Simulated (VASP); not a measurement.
# Ge (Imma) in VASP: further runs

Ge is run at these levels: PBEsol; tasks: single point.

Program: VASP 6.6.1. These are calculated values, not measurements. Logs are shortened: lines on timing, memory, paths and dates and some standing lists are left out, and cuts for length are marked.

## Step 1: The cell of the first run

Symmetry: Imma, No. 74, orthorhombic system. The conventional cell has a = 3.531 Å, b = 4.624 Å, c = 6.540 Å, α = 90.00°, β = 90.00°, γ = 90.00°. Ge (site symmetry mm2) has 6 Ge at 2.58 to 3.53 Å within 3.6 Å.

## Step 2: Single point, PBEsol

INCAR

```
PREC     = Accurate       # precision mode
ENCUT    = 410            # plane-wave cutoff, eV
EDIFF    = 1E-6           # SCF threshold, eV
ISMEAR   = -1             # smearing method
SIGMA    = 0.05           # smearing width, eV
LREAL    = False          # projectors in reciprocal space
LASPH    = True           # aspherical terms in the spheres
NELM     = 120            # most SCF steps
ALGO     = Normal         # electronic algorithm
ISIF     = 2              # what is computed and relaxed
LWAVE    = False          # write WAVECAR
LCHARG   = True           # write CHGCAR
GGA      = PS             # functional
LELF     = True           # ELF
LVHAR    = True         
NBANDS   = 36             # bands
GGA_COMPAT= False
```

KPOINTS

```
Automatic mesh
0
Gamma
  6 4 6
```

POSCAR

```
Ge
1.0
    3.2697510000     -3.2697510000      0.0000000000
    0.0000000000      0.0000000000      6.5395030000
   -2.4966607879     -2.4966607879      0.0000000000
Ge
4
Direct
    0.0000000000      0.9814410000      0.0000000000
    0.0000000000      0.2685590000      0.5000000000
    0.5000000000      0.4814410000      0.5000000000
    0.5000000000      0.7685590000      0.0000000000
```

Potentials or basis: VASP PAW PBE potentials, release 64 (Ge_d).

Command:

```
> cat potpaw_PBE.64/Ge_d/POTCAR > POTCAR
> mpirun -np 1 vasp_std > vasp.out
```

OUTCAR:

```text
PREC = Accurate
   ENCUT = 410
   EDIFF = 1E-6
   ISMEAR = -1
   LREAL = False
   LASPH = True
   NELM = 120
   ISIF = 2
   GGA = PS

 ion  position               nearest neighbor table
   1  0.000  0.981  0.000-   2 2.58   2 2.58   4 2.70   4 2.70
   2  0.000  0.269  0.500-   1 2.58   1 2.58   3 2.70   3 2.70
   3  0.500  0.481  0.500-   4 2.58   4 2.58   2 2.70   2 2.70
   4  0.500  0.769  0.000-   3 2.58   3 2.58   1 2.70   1 2.70

  LATTYP: Found a simple orthorhombic cell.
 ALAT       =     3.5308115469
 B/A-ratio  =     1.3096496792
 C/A-ratio  =     1.8521246215

  Lattice vectors:

 A1 = (  -2.4966607879,  -2.4966607879,   0.0000000000)
 A2 = (   3.2697510000,  -3.2697510000,   0.0000000000)
 A3 = (   0.0000000000,   0.0000000000,   6.5395030000)

Analysis of symmetry for initial positions (statically):
=====================================================================
 Subroutine PRICEL returns following result:

  LATTYP: Found a body centered orthorhombic cell.
 ALAT       =     3.5308115469
 B/A-ratio  =     1.3096496792
 C/A-ratio  =     1.8521246215

  Lattice vectors:

 A1 = (  -0.3865451061,   2.8832058939,  -3.2697515000)
 A2 = (   0.3865451061,  -2.8832058939,  -3.2697515000)
 A3 = (  -2.8832058940,   0.3865451060,   3.2697515000)

   2 primitive cells build up your supercell.

 Routine SETGRP: Setting up the symmetry group for a
 simple orthorhombic supercell.

 Subroutine GETGRP returns: Found  8 space group operations
 (whereof  4 operations were pure point group operations)
 out of a pool of  8 trial point group operations.

The static configuration has the point symmetry C_2v.
 The point group associated with its full space group is D_2h.

Analysis of symmetry for dynamics (positions and initial velocities):
=====================================================================
 Subroutine PRICEL returns following result:

  LATTYP: Found a body centered orthorhombic cell.
 ALAT       =     3.5308115469
 B/A-ratio  =     1.3096496792
 C/A-ratio  =     1.8521246215

  Lattice vectors:

 A1 = (  -0.3865451061,   2.8832058939,  -3.2697515000)
 A2 = (   0.3865451061,  -2.8832058939,  -3.2697515000)
 A3 = (  -2.8832058940,   0.3865451060,   3.2697515000)

   2 primitive cells build up your supercell.

 Routine SETGRP: Setting up the symmetry group for a
 simple orthorhombic supercell.

 Subroutine GETGRP returns: Found  8 space group operations
[... 102 lines left out ...]
   ENCUT  =  410.0 eV  30.13 Ry    5.49 a.u.   7.63 10.80  5.83*2*pi/ulx,y,z
   NELM   =    120;   NELMIN=  2; NELMDL= -5     # of ELM steps
   EDIFF  = 0.1E-05   stopping-criterion for ELM
   LREAL  =      F    real-space projection
   EDIFFG = 0.1E-04   stopping-criterion for IOM
   NSW    =      0    number of steps for IOM
   IBRION =     -1    ionic relax: 0-MD 1-quasi-New 2-CG
   NFREE  =      0    steps in history (QN), initial steepest desc. (CG)
   ISIF   =      2    stress and relaxation
   ISYM   =      2    0-nonsym 1-usesym 2-fastsym
   POTIM  = 0.5000    time-step for ionic-motion
   TEBEG  =    0.0;   TEEND  =   0.0 temperature during run
   PSTRESS=    0.0 pullay stress
   NELECT =      56.0000    total number of electrons
   NUPDOWN=      -1.0000    fix difference up-down
   EMIN   =  10.00;   EMAX   =-10.00  energy-range for DOS
   EFERMI =   0.00;   METHOD = LEGACY
   ISMEAR =    -1;   SIGMA  =   0.05  broadening in eV -4-tet -1-fermi 0-gaus
   EFERMI_NEDOS =   21; number of points for ismear=-14 and -15
   IALGO  =     38    algorithm
   IMIX   =      4    mixing-type and parameters
     AMIX     =   0.40;   BMIX     =  1.00
     AMIX_MAG =   1.60;   BMIX_MAG =  1.00
  volume/ion in A,a.u.               =      26.69       180.13
  Fermi-wavevector in a.u.,A,eV,Ry     =   1.320245  2.494901 23.715591  1.743047
  Thomas-Fermi vector in A             =   2.450085
   LORBIT       =      0    0 simple, 1 ext, 2 COOP (PROOUT), +10 PAW based schemes
   GGA     = PS    functional components
   LHFCALC =     F    Hartree Fock is set to
   AEXX    =    0.0000 exact exchange contribution
   IVDW    =     0    specifies the selected vdW correction
   LEPSILON=     F    determine dielectric tensor
   LRPA    =     F    only Hartree local field effects (RPA)
 non-spin polarized calculation
  energy-cutoff  :      410.00
  volume of cell :      106.77
 maximum number of plane-waves:      2048
 NGX is ok and might be reduce to    32
   NGX = 15   NGY = 21   NGZ = 11

 number of electron      55.9999974 magnetization

 Free energy of the ion-electron system (eV)
  ---------------------------------------------------
  ext. energy  EPLUGINS =         0.00000000
  ---------------------------------------------------
  free energy    TOTEN  =       -18.41156934 eV

  energy without entropy =      -18.40258557  energy(sigma->0) =      -18.40707745

 E-fermi :   3.6494     XC(G=0):  -9.4399

 val. band max:        3.6277814632   @ k =   0.0000   0.2500   0.0000
 cond. band min:       3.6688245541   @ k =   0.0000   0.0000   0.1667
 fundamental gap:      0.0410430909
 Fermi energy:         3.6493859809

 k-point     1 :       0.0000    0.0000    0.0000
  band No.  band energies     occupation
      1     -21.2535      2.00000
      2     -21.2417      2.00000
      3     -21.2182      2.00000
      4     -21.2161      2.00000
      5     -21.1998      2.00000
      6     -21.1898      2.00000
[... 925 lines left out ...]
     35       9.9941      0.00000
     36       9.9941      0.00000

 [... further k-points ...]

------------------------ aborting loop because EDIFF is reached ----------------------------------------

  FORCE on cell =-STRESS in cart. coord.  units (eV):
  Direction    XX          YY          ZZ          XY          YZ          ZX
  --------------------------------------------------------------------------------------
  -------------------------------------------------------------------------------------
  Total       -3.3556327     -3.3556327     -5.7851256      3.0024040      0.0000000      0.0000000
  in kB      -50.3542395    -50.3542395    -86.8109317     45.0537292      0.0000000      0.0000000
  external PRESSURE =     -62.5064703 kB  Pullay stress =       0.0000000 kB

 VOLUME and BASIS-vectors are now :
 -----------------------------------------------------------------------------
  energy-cutoff  :      410.00
  volume of cell :      106.77
      direct lattice vectors                 reciprocal lattice vectors
     3.269751000 -3.269751000  0.000000000     0.152916843 -0.152916843  0.000000000
     0.000000000  0.000000000  6.539503000     0.000000000  0.000000000  0.152916820
    -2.496660788 -2.496660788  0.000000000    -0.200267494 -0.200267494  0.000000000

 POSITION                                       TOTAL-FORCE (eV/Angst)
 -----------------------------------------------------------------------------------
      0.00000      0.00000      6.41814         0.000000      0.000000     -0.017520
     -1.24833     -1.24833      1.75624        -0.000000     -0.000000      0.017520
      0.38655     -2.88321      3.14838         0.000000      0.000000     -0.017520
      1.63488     -1.63488      5.02599         0.000000      0.000000      0.017520
 -----------------------------------------------------------------------------------
    total drift:                                0.000000      0.000000     -0.000000

  FREE ENERGIE OF THE ION-ELECTRON SYSTEM (eV)
  ---------------------------------------------------
  free  energy   TOTEN  =       -18.4115693408 eV

  energy  without entropy=      -18.4025855692  energy(sigma->0) =      -18.40707745
```

OSZICAR:

```text
N       E                     dE             d eps       ncg     rms          rms(c)
DAV:   1     0.466227189513E+03    0.46623E+03   -0.24960E+04  3920   0.361E+03
DAV:   2     0.626202699768E+02   -0.40361E+03   -0.39498E+03  3456   0.738E+02
DAV:   3    -0.144388891471E+02   -0.77059E+02   -0.76080E+02  3916   0.192E+02
DAV:   4    -0.184881904501E+02   -0.40493E+01   -0.40280E+01  3932   0.513E+01
DAV:   5    -0.185748479314E+02   -0.86657E-01   -0.86628E-01  3924   0.842E+00    0.322E+00
DAV:   6    -0.184596237405E+02    0.11522E+00   -0.85446E-02  3976   0.296E+00    0.184E+00
DAV:   7    -0.184107707218E+02    0.48853E-01   -0.12042E-01  3696   0.268E+00    0.215E-01
DAV:   8    -0.184113780405E+02   -0.60732E-03   -0.23396E-02  3812   0.161E+00    0.956E-02
DAV:   9    -0.184115191815E+02   -0.14114E-03   -0.12285E-03  3796   0.305E-01    0.559E-02
DAV:  10    -0.184115597639E+02   -0.40582E-04   -0.67819E-05  4428   0.725E-02    0.154E-02
DAV:  11    -0.184115687985E+02   -0.90346E-05   -0.15594E-05  3312   0.287E-02    0.372E-03
DAV:  12    -0.184115693408E+02   -0.54232E-06   -0.11765E-06  2936   0.725E-03
   1 F= -.18411569E+02 E0= -.18407077E+02  d E =-.898377E-02
```

It took 64 s on 1 thread of Intel Xeon 8481C, shared host; peak memory 0.23 GiB.

What came out:

- Free energy: -18.4116 eV
- Pressure: -6.3 GPa
- Largest force: 0.018 eV/Å
- Band gap on the k mesh: zero (bands 28 and 29 overlap by 2.86 eV)

Forces in eV/Å, atoms in the order of the input:
```
Ge   0.000  0.000 -0.018
Ge   0.000  0.000  0.018
Ge   0.000  0.000 -0.018
Ge   0.000  0.000  0.018
```

Caveat: the cell stands under tension; the PAW data sets were made with another functional, which shifts forces and pressure a little.

[end of part 1 of 2]

The gap in the log of VASP goes by the Fermi energy; the results here count the filled bands.